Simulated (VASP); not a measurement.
Runs of VASP 6.6.1 on ReP. The structure is that of space group Fm-3m (No. 225), or close to it. The cells are those of the table. 

```tsv
level	U	cell	gap on the mesh (eV)	pressure (GPa)
r2SCAN	-	a = 3.459 Å, angles 60.0°, 2 atoms	none	1.1
r2SCAN+U	Re d U = 1.0 eV	a = 3.459 Å, angles 60.0°, 2 atoms	none	1.0
r2SCAN	-	a = 3.459, b = 3.511 Å, angles 59.5, 59.0, 59.5°, 2 atoms	none	1.0
r2SCAN	-	a = 3.538 Å, angles 60.0°, 2 atoms	none	(a)
PBEsol	-	a = 3.459 Å, angles 60.0°, 2 atoms	none	-2.0
```

Alike in all rows: task single point; potentials or basis VASP PAW PBE potentials, release 64 (Re, P); no spin polarisation; k mesh 12 × 12 × 12; cutoff (eV) 520; smearing gaussian 0.05 eV.

Question: Fill in the values left out.

Answer: (a) -12.7.

Caveats: the PAW data sets were made with another functional, which shifts forces and pressure a little; spin-orbit coupling is left out, which moves the levels of the heavy elements; U without spin polarisation on a metal has little footing (at least some runs); the U is typed as a test and isn't derived for this compound (at least some runs); the cell stands under tension (at least some runs).

A k mesh can miss the band edges, and the runs leave out spin-orbit coupling on Re.

A gap of «none» marks levels without a gap at the run's occupations.

Wall-clock times with 2 atoms in the input: PBEsol single point, 14 s; r2SCAN single point (3 runs), 54 s to 6.6 min each; r2SCAN+U single point, 57 s. They ran on one MPI rank of AMD EPYC 7R13 (Zen 3) or Intel Xeon 6975P-C (Granite Rapids). Launch command: `mpirun -np 1 vasp_std > vasp.out`. This isn't a like-for-like benchmark. The hosts were shared with other jobs.
